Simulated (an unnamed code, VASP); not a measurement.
**CdGeAs2 in VASP and in the unnamed code**

```xyz
8
Lattice="-3.0242 3.0242 5.7420 3.0242 -3.0242 5.7420 3.0242 3.0242 -5.7420" Properties=species:S:1:pos:R:3 pbc="T T T"
Cd    3.0242    0.0000    2.8710
Cd    0.0000    0.0000    5.7420
Ge    0.0000    0.0000    0.0000
Ge    0.0000    3.0242    2.8710
As    1.3503    4.5363    1.4355
As    1.5121    1.6738    4.3065
As    1.6738   -1.5121    7.1775
As    1.5121    1.3503   -1.4355
```

Alike in both runs: functional PBE; k mesh 8 × 8 × 8; occupations gaussian, width 0.01 eV; no spin polarisation.

The unnamed code relaxed the structure, and its values are those at the end. VASP's run is a single point on that final structure, the one shown.

|  | VASP | unnamed code |
| --- | --- | --- |
| version | VASP 6.6.1 | unnamed code |
| potentials or method | VASP PAW PBE potentials, release 64 (Cd, Ge_d, As) | scalar-relativistic, plane waves, PAW |
| plane-wave cutoff (eV) | 520 | 420 |
| valence electrons in the cell | 72 | 128 |

The unnamed code gave:

| Item | Value |
| --- | --- |
| gap on the k mesh at the Fermi level (eV) | 0.12 |
| least direct gap on the mesh (eV) | 0.21 |
| pressure (GPa) | 0.0 |
| rms of the force components (eV/Å) | 0.000 |

Question: Which values does VASP return?

Answer: gap on the k mesh at the Fermi level (eV): 0.12; least direct gap on the mesh (eV): 0.21; pressure (GPa): 0.2; rms of the force components (eV/Å): 0.003.

With one functional, cell and mesh, what is left measures potentials, basis and numerics. VASP's potentials hold 72 valence electrons a cell and the unnamed code's 128, so a difference there can come from the potentials and not from the codes.

Run times:

- unnamed code: 252 s of wall time on 2 threads of a virtual AMD Turin (Zen 5), started by `dft run input.yaml --threads 2 --pin off --max-ram 5120MiB --backend cpu --events-out ev --progress --plain --runs-dir out`.

Each run was timed once on a host shared with other jobs, which can slow it. The unnamed code's time covers its whole relaxation, of 5 steps. The unnamed code was a development build.
